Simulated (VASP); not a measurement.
# In2O3: relaxation of cell and atoms with PBE

The system is In2O3.

```
In O
1.0
    -5.05850    5.05850    5.05850
     5.05850   -5.05850    5.05850
     5.05850    5.05850   -5.05850
In O
16 24
Direct
  0.50000 0.50000 0.50000
  0.50000 0.00000 0.00000
  0.00000 0.50000 0.00000
  0.00000 0.00000 0.50000
  0.25000 0.71630 0.46630
  0.75000 0.78370 0.03370
  0.46630 0.25000 0.71630
  0.03370 0.75000 0.78370
  0.71630 0.46630 0.25000
  0.78370 0.03370 0.75000
  0.75000 0.28370 0.53370
  0.25000 0.21630 0.96630
  0.53370 0.75000 0.28370
  0.96630 0.25000 0.21630
  0.28370 0.53370 0.75000
  0.21630 0.96630 0.25000
  0.53540 0.77080 0.54700
  0.72380 0.98840 0.95300
  0.96460 0.51160 0.23540
  0.77620 0.72920 0.26460
  0.54700 0.53540 0.77080
  0.95300 0.72380 0.98840
  0.23540 0.96460 0.51160
  0.26460 0.77620 0.72920
  0.77080 0.54700 0.53540
  0.98840 0.95300 0.72380
  0.51160 0.23540 0.96460
  0.72920 0.26460 0.77620
  0.46460 0.22920 0.45300
  0.27620 0.01160 0.04700
  0.03540 0.48840 0.76460
  0.22380 0.27080 0.73540
  0.45300 0.46460 0.22920
  0.04700 0.27620 0.01160
  0.76460 0.03540 0.48840
  0.73540 0.22380 0.27080
  0.22920 0.45300 0.46460
  0.01160 0.04700 0.27620
  0.48840 0.76460 0.03540
  0.27080 0.73540 0.22380
```

```
Program                : VASP 6.6.1
Task                   : relaxation of cell and atoms
Functional             : PBE
Potentials or basis    : VASP PAW PBE potentials, release 64 (In_d, O)
Cutoff                 : 600 eV
k mesh                 : 2 × 2 × 2
Occupations            : gaussian, width 0.01 eV
Spin                   : no spin polarisation
Dipole correction      : no
Further INCAR settings : LREAL = Auto; ALGO = Normal; EDIFF = 1e-06; IBRION = 2; EDIFFG = -0.01; NSW = 80; ISIF = 3
```

```yaml
Relaxed_volume: 13.63 Å³/atom
Relaxed_cell: a = 8.914 Å, b = 8.914 Å, c = 8.914 Å, α = 109.47°, β = 109.47°, γ = 109.47°
Space_group_after_relaxing_to_0.1_Å: Ia-3 (No. 206)
Energy_gained_by_relaxing: 19.5 meV/atom
Ionic_steps: 15
Pressure_after_relaxing: 0.0 GPa
Largest_force_after_relaxing: 0.004 eV/Å
Band_gap_on_the_k_mesh: 0.92 eV
```

Forces in eV/Å, atoms in the order of the input:
```
In   0.000  0.000  0.000
In   0.000  0.000  0.000
In   0.000  0.000  0.000
In   0.000  0.000  0.000
In  -0.003  0.000  0.000
In   0.003  0.000  0.000
In   0.000 -0.003  0.000
In   0.000  0.003  0.000
In   0.000  0.000 -0.003
In   0.000  0.000  0.003
In   0.003  0.000  0.000
In  -0.003  0.000  0.000
In   0.000  0.003  0.000
In   0.000 -0.003  0.000
In   0.000  0.000  0.003
In   0.000  0.000 -0.003
O    0.003 -0.001  0.002
O   -0.003  0.001  0.002
O    0.003  0.001 -0.002
O   -0.003 -0.001 -0.002
O    0.002  0.003 -0.001
O    0.002 -0.003  0.001
O   -0.002  0.003  0.001
O   -0.002 -0.003 -0.001
O   -0.001  0.002  0.003
O    0.001  0.002 -0.003
O    0.001 -0.002  0.003
O   -0.001 -0.002 -0.003
O   -0.003  0.001 -0.002
O    0.003 -0.001 -0.002
O   -0.003 -0.001  0.002
O    0.003  0.001  0.002
O   -0.002 -0.003  0.001
O   -0.002  0.003 -0.001
O    0.002 -0.003 -0.001
O    0.002  0.003  0.001
O    0.001 -0.002 -0.003
O   -0.001 -0.002  0.003
O   -0.001  0.002 -0.003
O    0.001  0.002  0.003
```

The path:
| step | energy change (eV) | largest force (eV/Å) | pressure (GPa) | volume (Å³) |
| --- | --- | --- | --- | --- |
| 1 | 0.0000 | 0.3323 | 8.28 | 517.76 |
| 2 | -0.2241 | 0.2827 | -6.12 | 569.53 |
| 3 | -0.7058 | 0.2395 | -0.33 | 545.13 |
| 4 | -0.7059 | 0.2398 | -0.19 | 544.58 |
| 5 | -0.7524 | 0.1288 | -0.01 | 544.49 |
| 6 | -0.7676 | 0.0800 | 0.16 | 544.41 |
| 7 | -0.7751 | 0.0522 | -0.13 | 545.55 |
| 8 | -0.7769 | 0.0384 | -0.27 | 546.20 |
| 9 | -0.7771 | 0.0332 | -0.28 | 546.50 |
| 10 | -0.7791 | 0.0246 | 0.24 | 544.67 |
| 11 | -0.7795 | 0.0228 | 0.08 | 545.16 |
| 12 | -0.7805 | 0.0204 | 0.03 | 545.33 |
| 13 | -0.7809 | 0.0268 | -0.02 | 545.49 |
| 14 | -0.7809 | 0.0289 | -0.03 | 545.55 |
| 15 | -0.7813 | 0.0041 | 0.03 | 545.33 |

Final structure:
```
In O
1.0
    -5.14674    5.14674    5.14674
     5.14674   -5.14674    5.14674
     5.14674    5.14674   -5.14674
In O
16 24
Direct
  0.50000 0.50000 0.50000
  0.50000 0.00000 0.00000
  0.00000 0.50000 0.00000
  0.00000 0.00000 0.50000
  0.25000 0.71613 0.46613
  0.75000 0.78387 0.03387
  0.46613 0.25000 0.71613
  0.03387 0.75000 0.78387
  0.71613 0.46613 0.25000
  0.78387 0.03387 0.75000
  0.75000 0.28387 0.53387
  0.25000 0.21613 0.96613
  0.53387 0.75000 0.28387
  0.96613 0.25000 0.21613
  0.28387 0.53387 0.75000
  0.21613 0.96613 0.25000
  0.53697 0.77213 0.54427
  0.72786 0.99270 0.95573
  0.96303 0.50730 0.23516
  0.77214 0.72787 0.26484
  0.54427 0.53697 0.77213
  0.95573 0.72786 0.99270
  0.23516 0.96303 0.50730
  0.26484 0.77214 0.72787
  0.77213 0.54427 0.53697
  0.99270 0.95573 0.72786
  0.50730 0.23516 0.96303
  0.72787 0.26484 0.77214
  0.46303 0.22787 0.45573
  0.27214 0.00730 0.04427
  0.03697 0.49270 0.76484
  0.22786 0.27213 0.73516
  0.45573 0.46303 0.22787
  0.04427 0.27214 0.00730
  0.76484 0.03697 0.49270
  0.73516 0.22786 0.27213
  0.22787 0.45573 0.46303
  0.00730 0.04427 0.27214
  0.49270 0.76484 0.03697
  0.27213 0.73516 0.22786
```

Levels at points of the mesh, in eV from the valence-band top:
```
           k point  band 172  band 173  band 174  band 175  band 176  band 177  band 178  band 179  band 180  band 181
(0.00, 0.00, 0.00)     -0.22     -0.22      0.00      0.00      0.00      0.92      5.20      5.20      5.20      5.28
(0.50, 0.00, 0.00)     -0.20     -0.13     -0.13     -0.02     -0.02      2.99      2.99      4.68      4.68      4.78
(0.50, 0.50, 0.50)     -0.23     -0.20     -0.20     -0.20     -0.14      3.88      3.88      3.88      3.91      3.91
```

It took 26 min on 1 × NVIDIA H100 80GB with 1 thread of AMD EPYC 7R13 Processor (Zen 3), with other jobs on the host, peak memory 1.7 GiB.

Caveat: the k points lie up to 0.43 Å⁻¹ apart in the final cell; spin-orbit coupling is left out, which moves the levels of the heavy elements. Zero-point motion and thermal expansion aren't in these numbers.
